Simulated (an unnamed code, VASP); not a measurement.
# Mg: VASP beside the unnamed code

INCAR

```
SYSTEM = Mg
PREC = Accurate
ENCUT = 520
EDIFF = 1E-6
ISMEAR = -1
SIGMA = 0.05
LREAL = .False.
LASPH = .True.
NELM = 100
ALGO = Normal
ISIF = 2
LWAVE = .False.
LCHARG = .True.
GGA = PS
LELF = .True.
LVHAR = .True.
NBANDS = 12
```

Contents of KPOINTS:

```
Automatic mesh
0
Gamma
  6 6 2
  0 0 0
```

The input POSCAR:

```
Mg
1.0
    3.1768261656      0.0000000000      0.0000000000
   -1.5884130828      2.7512121628      0.0000000000
    0.0000000000      0.0000000000     10.3188620100
Mg
4
Direct
    0.6666666667      0.3333333333      0.7500000000
    0.0000000000      0.0000000000      0.5000000000
    0.3333333333      0.6666666667      0.2500000000
    0.0000000000      0.0000000000      0.0000000000
```

input.yaml

```yaml
crystal:
  lattice:
    - [3.1768261656, 0.0, 0.0]
    - [-1.5884130828, 2.7512121628, 0.0]
    - [0.0, 0.0, 10.31886201]
  atoms:
    - { symbol: Mg, position: [0.6666666667, 0.3333333333, 0.75] }
    - { symbol: Mg, position: [0.0, 0.0, 0.5] }
    - { symbol: Mg, position: [0.3333333333, 0.6666666667, 0.25] }
    - { symbol: Mg, position: [0.0, 0.0, 0.0] }
hamiltonian:
  xc: pbesol
  pseudopotentials: { kind: paw }
kpoints:
  mp_grid: { grid: [6, 6, 2] }
scf:
  occupations: { method: fermi_dirac, width: 0.05 }
  n_extra_bands: 10
output:
  forces: true
  stress: true
  eigenvalues: true
  dos: { projected: true, de: 0.05, nscf_kmesh: { grid: [9, 9, 3] } }
```

Alike in both runs: functional PBEsol; k mesh 6 × 6 × 2; occupations fermi-dirac, width 0.05 eV; no spin polarisation.

|  | VASP | unnamed code |
| --- | --- | --- |
| version | VASP 6.6.1 | unnamed code |
| potentials or method | VASP PAW PBE potentials, release 64 (Mg) | unnamed-code PAW |
| plane-wave cutoff (eV) | 520 | 420 |
| valence electrons in the cell | 8 | 40 |
| task | single point | projected density of states |

VASP gave:

- gap on the k mesh at the Fermi level (eV): none
- pressure (GPa): 0.0
- traceless stress, the component that is largest in VASP (GPa): 0.60

Estimate the unnamed code's values.

gap on the k mesh at the Fermi level (eV): none; pressure (GPa): 0.0; traceless stress, the component that is largest in VASP (GPa): 0.59.

VASP's potentials were made for PBE, not for PBEsol. A gap of «none» marks a metal or a gap that the smearing closes. VASP's potentials hold 8 valence electrons a cell and the unnamed code's 40, so a difference there can come from the potentials and not from the codes.

The k mesh is coarse, so the values compare programs but aren't converged.

Run times:

- unnamed code: 2.4 s of wall time on 2 threads of an AMD EPYC 7R43 (Zen 3), started by `dft run input.yaml --threads 2 --pin off --max-ram 5632MiB --backend cpu --events-out ev --progress --plain --runs-dir out`.

Each time is that of a single run on a host shared with other jobs, which can slow it. A run may also have computed things that aren't shown. The unnamed code was a development build.
